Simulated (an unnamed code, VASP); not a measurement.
## Two plane-wave programs on CsCl

Contents of INCAR:

```
PREC = Accurate
ENCUT = 500
EDIFF = 1E-6
ISMEAR = 0
SIGMA = 0.05
LREAL = False
LASPH = True
NELM = 120
ALGO = Normal
ISIF = 2
LWAVE = False
LCHARG = False
GGA = PE
NBANDS = 15
GGA_COMPAT = False
```

The input KPOINTS:

```
Automatic mesh
0
Gamma
  6 6 6
```

POSCAR

```
CsCl
1.0
    4.1230000000      0.0000000000      0.2704688000
    0.0000000000      4.1230000000      0.0000000000
    0.2704688000      0.0000000000      4.1230000000
Cs Cl
1 1
Direct
    0.0000000000      0.0000000000      0.0000000000
    0.5000000000      0.5000000000      0.5000000000
```

Input for the unnamed code:

```yaml
crystal:
  lattice:
    - [4.123, 0.0, 0.2704688]
    - [0.0, 4.123, 0.0]
    - [0.2704688, 0.0, 4.123]
  atoms:
    - { symbol: Cs, position: [0.0, 0.0, 0.0] }
    - { symbol: Cl, position: [0.5, 0.5, 0.5] }
basis:
  ecutwfc: 420
kpoints:
  mp_grid: { grid: [6, 6, 6] }
hamiltonian:
  xc: pbe
scf:
  occupations: { method: gaussian, width: 0.05 }
output:
  forces: true
  stress: true
  eigenvalues: true
```

Change from the starting cell: strain +0.1312 x Voigt [0, 0, 0, 0, 1, 0], atoms carried along.

Alike in both runs: task single point; functional PBE; k mesh 6 × 6 × 6; occupations gaussian, width 0.05 eV; no spin polarisation.

|  | VASP | unnamed code |
| --- | --- | --- |
| version | VASP 6.6.1 | unnamed code |
| potentials or method | VASP PAW PBE potentials, release 64 (Cs_sv, Cl), cutoff 500 eV | scalar-relativistic, plane waves, PAW |
| valence electrons in the cell | 16 | 16 |

|  | VASP | unnamed code | unnamed code less VASP |
| --- | --- | --- | --- |
| gap on the k mesh at the Fermi level (eV) | 5.19 | 5.20 | +0.014 |
| least direct gap on the mesh (eV) | 5.19 | 5.20 | +0.014 |
| pressure (GPa) | 1.6 | 1.5 | -0.03 |
| traceless stress, the component that is largest in VASP (GPa) | -1.16 | -1.12 | +0.035 |

Spin-orbit coupling is off throughout.

Time and hardware:

- unnamed code: 2.9 s of wall time on 1 thread of an Arm Neoverse V1, started by `dft run input.yaml --threads 1 --pin off --max-ram 2560MiB --backend cpu --events-out ev --progress --plain --runs-dir out`.

Each run was timed once on a shared host, so it is rough. A run may also have computed things that aren't shown. The unnamed code was a development build. These times show the scale of the cost.
